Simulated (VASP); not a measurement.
Here is a VASP 6.6.1 calculation.

File INCAR:

```
SYSTEM = Ba2Hf
  ALGO = Normal
  EDIFF = 1E-6
  ENCUT = 500
  GGA = PE
  GGA_COMPAT = .False.
  ISIF = 2
  ISMEAR = 0
  LASPH = .True.
  LCHARG = .False.
  LREAL = .False.
  LWAVE = .False.
  NBANDS = 39
  NELM = 120
  PREC = Accurate
  SIGMA = 0.1
```

File KPOINTS:

```
k-points
0
Gamma
  4 4 4
  0 0 0
```

Contents of POSCAR:

```
Ba2Hf
1.0
    0.0000000000      4.5742805639      4.5742805639
    4.5742805639      0.0000000000      4.5742805639
    4.5742805639      4.5742805639      0.0000000000
Ba Hf
4 2
Direct
    0.6250000000      0.6250000000      0.6250000000
    0.1250000000      0.6250000000      0.6250000000
    0.6250000000      0.6250000000      0.1250000000
    0.6250000000      0.1250000000      0.6250000000
    0.0000000000      0.0000000000      0.0000000000
    0.2500000000      0.2500000000      0.2500000000
```

Potentials or basis: VASP PAW PBE potentials, release 64 (Ba_sv, Hf_pv).

Command:

```bash
$ cat potpaw_PBE.64/Ba_sv/POTCAR potpaw_PBE.64/Hf_pv/POTCAR > POTCAR
$ mpirun -np 1 vasp_std > vasp.out
```

**Question.** Estimate the band gap on the k mesh.

**Answer.** Zero (bands 30 and 31 overlap by 0.26 eV).

**Question.** Estimate the pressure.

**Answer.** 6.7 GPa.

Caveat: the cell stands under pressure; spin-orbit coupling is left out, which moves the levels of the heavy elements.

The PBE single point behind this (6 atoms in its input) took 57 s on one MPI rank of Intel Xeon 8481C. The host was shared with other jobs.
